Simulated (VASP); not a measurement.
Here is a VASP 6.6.1 calculation.

INCAR

```
SYSTEM = BC
PREC = Accurate
ENCUT = 600
EDIFF = 1E-6
ISMEAR = 0
SIGMA = 0.1
LREAL = .FALSE.
LASPH = .TRUE.
NELM = 100
ALGO = Normal
ISIF = 3
LWAVE = .FALSE.
LCHARG = .FALSE.
GGA = PE
IBRION = 2
NSW = 90
EDIFFG = -0.04
```

Contents of KPOINTS:

```
regular mesh
0
G
  8 8 8
  0 0 0
```

POSCAR

```
BC
1.0
    2.4340657736      0.0000000000      0.0000000000
    0.0000000000      2.4340657736      0.0000000000
    0.0000000000      0.0000000000      2.4340657736
B C
1 1
Direct
    0.0000000000      0.0000000000      0.0000000000
    0.5000000000      0.5000000000      0.5000000000
```

Potentials or basis: VASP PAW PBE potentials, release 64 (B, C).

Run with:

```bash
$ cat potpaw_PBE.64/B/POTCAR potpaw_PBE.64/C/POTCAR > POTCAR
$ mpirun -np 1 vasp_std > vasp.out
```

(1) Estimate the relaxed cell.

(2) Predict the relaxed volume.

Answers

(1) a = 2.340 Å, b = 2.340 Å, c = 2.340 Å, α = 90.00°, β = 90.00°, γ = 90.00°.

(2) 6.41 Å³/atom.

Caveat: the highest band is partly filled, so the run has too few bands.

The PBE cell relaxation behind this (2 atoms in its input) took 4.9 s on one MPI rank of Intel Xeon 8481C. The host was shared with other jobs, which can slow a run.
